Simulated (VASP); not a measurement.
# Pd (Fm-3m) in VASP: relaxation of cell and atoms with r2SCAN

Aim: the relaxation of cell and atoms of Pd with r2SCAN.

Program: VASP 6.6.1. These are calculated values, not measurements. Logs are shortened: lines on timing, memory, paths and dates and some standing lists are left out, and cuts for length are marked.

## Step 1: The cell of the first run

The structure is cubic, space group Fm-3m (No. 225). The conventional cell has a = 3.893 Å, b = 3.893 Å, c = 3.893 Å, α = 90.00°, β = 90.00°, γ = 90.00°. Within 3.6 Å of Pd (site symmetry m-3m) lie 12 Pd at 2.75 Å.

## Step 2: Relaxation of cell and atoms, r2SCAN

POSCAR reads:

```
Pd
1.0
    0.0000000000      1.9465000000      1.9465000000
    1.9465000000      0.0000000000      1.9465000000
    1.9465000000      1.9465000000      0.0000000000
Pd
1
Direct
    0.0000000000      0.0000000000      0.0000000000
```

INCAR.step1 reads:

```
SYSTEM = Pd
ALGO = Normal
EDIFF = 1E-5
EDIFFG = -0.005
ENCUT = 550
GGA = PE
GGA_COMPAT = .FALSE.
IBRION = 2
ISIF = 3
ISMEAR = 1
LASPH = .TRUE.
LCHARG = .FALSE.
LREAL = .FALSE.
LWAVE = .TRUE.
NELM = 120
NELMIN = 4
NSW = 100
PREC = Accurate
SIGMA = 0.05
```

INCAR.step2 reads:

```
SYSTEM = Pd
ALGO = Normal
EDIFF = 1E-7
EDIFFG = -0.03
ENCUT = 550
GGA_COMPAT = .FALSE.
IBRION = 2
ISIF = 3
ISMEAR = 1
ISTART = 1
LASPH = .TRUE.
LCHARG = .FALSE.
LMIXTAU = .TRUE.
LREAL = .FALSE.
LWAVE = .FALSE.
METAGGA = R2SCAN
NELM = 120
NELMIN = 4
NSW = 50
PREC = Accurate
SIGMA = 0.05
```

KPOINTS reads:

```
k-points
0
G
  9 9 9
  0 0 0
```

Potentials or basis: VASP PAW PBE potentials, release 64 (Pd).

Launch:

```sh
cat potpaw_PBE.64/Pd/POTCAR > POTCAR
cp INCAR.step1 INCAR
mpirun -np 1 vasp_std > vasp.out
cp INCAR.step2 INCAR
mpirun -np 1 vasp_std > vasp.out
```

OUTCAR:

```text
SYSTEM = Pd
   EDIFF = 1E-7
   EDIFFG = -0.03
   ENCUT = 550
   IBRION = 2
   ISIF = 3
   ISMEAR = 1
   ISTART = 1
   LASPH = .TRUE.
   LREAL = .FALSE.
   METAGGA = R2SCAN
   NELM = 120
   NELMIN = 4
   NSW = 50
   PREC = Accurate

 ion  position               nearest neighbor table
   1  0.000  0.000  0.000-

  LATTYP: Found a face centered cubic cell.
 ALAT       =     3.8930000000

  Lattice vectors:

 A1 = (   0.0000000000,   1.9465000000,   1.9465000000)
 A2 = (   1.9465000000,   0.0000000000,   1.9465000000)
 A3 = (   1.9465000000,   1.9465000000,   0.0000000000)

Analysis of symmetry for initial positions (statically):
=====================================================================
 Subroutine PRICEL returns:
 Original cell was already a primitive cell.

 Routine SETGRP: Setting up the symmetry group for a
 face centered cubic supercell.

 Subroutine GETGRP returns: Found 48 space group operations
 (whereof 48 operations were pure point group operations)
 out of a pool of 48 trial point group operations.

The static configuration has the point symmetry O_h .

Analysis of symmetry for dynamics (positions and initial velocities):
=====================================================================
 Subroutine PRICEL returns:
 Original cell was already a primitive cell.

 Routine SETGRP: Setting up the symmetry group for a
 face centered cubic supercell.

 Subroutine GETGRP returns: Found 48 space group operations
 (whereof 48 operations were pure point group operations)
 out of a pool of 48 trial point group operations.

The dynamic configuration has the point symmetry O_h .

 Subroutine INISYM returns: Found 48 space group operations
 (whereof 48 operations are pure point group operations),
 and found     1 'primitive' translations

----------------------------------------------------------------------------------------

                                     Primitive cell

  volume of cell :      14.7500

  direct lattice vectors                    reciprocal lattice vectors
     0.000000000  1.946500000  1.946500000    -0.256871307  0.256871307  0.256871307
     1.946500000  0.000000000  1.946500000     0.256871307 -0.256871307  0.256871307
     1.946500000  1.946500000  0.000000000     0.256871307  0.256871307 -0.256871307

  length of vectors
     2.752766699  2.752766699  2.752766699     0.444914156  0.444914156  0.444914156

  position of ions in fractional coordinates (direct lattice)
     0.000000000  0.000000000  0.000000000
[... 94 lines left out ...]
   IMIX   =      4    mixing-type and parameters
     AMIX     =   0.40;   BMIX     =  1.00
     AMIX_MAG =   1.60;   BMIX_MAG =  1.00
  volume/ion in A,a.u.               =      14.75        99.54
  Fermi-wavevector in a.u.,A,eV,Ry     =   1.438171  2.717748 28.141404  2.068335
  Thomas-Fermi vector in A             =   2.557167
   LORBIT       =      0    0 simple, 1 ext, 2 COOP (PROOUT), +10 PAW based schemes
   METAGGA = R2SCAN    functional components
   LHFCALC =     F    Hartree Fock is set to
   AEXX    =    0.0000 exact exchange contribution
   IVDW    =     0    specifies the selected vdW correction
   LEPSILON=     F    determine dielectric tensor
   LRPA    =     F    only Hartree local field effects (RPA)
 conjugate gradient relaxation of ions
 non-spin polarized calculation
 Methfessel and Paxton  Order N= 1 SIGMA  =   0.05
  energy-cutoff  :      550.00
  volume of cell :       14.75
 maximum number of plane-waves:       444
 NGX is ok and might be reduce to    24

--------------------------------------- Ionic step        1  -------------------------------------------

 number of electron       9.9999999 magnetization

 Free energy of the ion-electron system (eV)
  ---------------------------------------------------
  ext. energy  EPLUGINS =         0.00000000
  ---------------------------------------------------
  free energy    TOTEN  =       -22.94686957 eV

  energy without entropy =      -22.94770525  energy(sigma->0) =      -22.94714813

------------------------ aborting loop because EDIFF is reached ----------------------------------------

  FORCE on cell =-STRESS in cart. coord.  units (eV):
  Direction    XX          YY          ZZ          XY          YZ          ZX
  --------------------------------------------------------------------------------------
  -------------------------------------------------------------------------------------
  Total        0.2056892      0.2056892      0.2056892      0.0000000      0.0000000     -0.0000000
  in kB       22.3423533     22.3423533     22.3423533      0.0000000      0.0000000     -0.0000000
  external PRESSURE =      22.3423533 kB  Pullay stress =       0.0000000 kB
[... 57 lines left out ...]
--------------------------------------- Ionic step        3  -------------------------------------------

 number of electron       9.9999998 magnetization

 Free energy of the ion-electron system (eV)
  ---------------------------------------------------
  ext. energy  EPLUGINS =         0.00000000
  ---------------------------------------------------
  free energy    TOTEN  =       -22.94800906 eV

  energy without entropy =      -22.94887598  energy(sigma->0) =      -22.94829803

 E-fermi :   9.3377     XC(G=0): -14.0649

 val. band max:        9.3286076304   @ k =   0.4444   0.1111   0.0000
 cond. band min:       9.3900410470   @ k =  -0.4444   0.3333   0.0000
 fundamental gap:      0.0614334166
 Fermi energy:         9.3377212835

 k-point     1 :       0.0000    0.0000    0.0000
  band No.  band energies     occupation
      1       2.3083      2.00000
      2       6.5209      2.00000
      3       6.5209      2.00000
      4       6.5209      2.00000
      5       8.0966      2.00000
      6       8.0966      2.00000
      7      27.4355      0.00000
      8      32.3631      0.00000
      9      32.3631      0.00000
[... 265 lines left out ...]
 k-point    24 :       0.4444    0.4444    0.0000
  band No.  band energies     occupation
      1       4.0279      2.00000
      2       4.2763      2.00000
      3       9.2428      2.02183
      4       9.5433     -0.00000
      5       9.5433     -0.00000
      6      12.3323      0.00000
      7      21.5059      0.00000
      8      23.5865      0.00000
      9      23.5865      0.00000

 [... further k-points ...]

------------------------ aborting loop because EDIFF is reached ----------------------------------------

  FORCE on cell =-STRESS in cart. coord.  units (eV):
  Direction    XX          YY          ZZ          XY          YZ          ZX
  --------------------------------------------------------------------------------------
  -------------------------------------------------------------------------------------
  Total        0.0011091      0.0011091      0.0011091      0.0000000     -0.0000000      0.0000000
  in kB        0.1191190      0.1191190      0.1191190      0.0000000     -0.0000000      0.0000000
  external PRESSURE =       0.1191190 kB  Pullay stress =       0.0000000 kB
[... 16 lines left out ...]
  FREE ENERGIE OF THE ION-ELECTRON SYSTEM (eV)
  ---------------------------------------------------
  free  energy   TOTEN  =       -22.9480090636 eV

  energy  without entropy=      -22.9488759752  energy(sigma->0) =      -22.94829803

 reached required accuracy - stopping structural energy minimisation
```

Run time: 77 s. Hardware: 1 thread of Intel Xeon 8481C, shared host; peak memory 0.15 GiB.

Results:

| Item | Value |
| --- | --- |
| Free energy | -22.9480 eV |
| Relaxed volume | 14.92 Å³/atom |
| Relaxed cell | a = 2.763 Å, b = 2.763 Å, c = 2.763 Å, α = 60.00°, β = 60.00°, γ = 60.00° |
| Space group after relaxing (to 0.1 Å) | Fm-3m (No. 225) |
| Energy gained by relaxing | 1.1 meV/atom |
| Ionic steps | 3 |
| Pressure after relaxing | 0.0 GPa |
| Band gap on the k mesh | zero (bands 5 and 6 overlap by 1.55 eV) |

Step by step:
```
step  energy change (eV)  largest force (eV/Å)  pressure (GPa)  volume (Å³)
   1              0.0000                0.0000            2.23        14.75
   2              0.0018                0.0000           -3.30        15.19
   3             -0.0011                0.0000            0.01        14.92
```

Final structure:
```xyz
1
Lattice="0.0000 1.9538 1.9538 1.9538 0.0000 1.9538 1.9538 1.9538 0.0000" Properties=species:S:1:pos:R:3 pbc="T T T"
Pd    0.0000    0.0000    0.0000
```

Caveat: the PAW data sets were made with another functional, which shifts forces and pressure a little.

The gap in the log of VASP goes by the Fermi energy; the results here count the filled bands.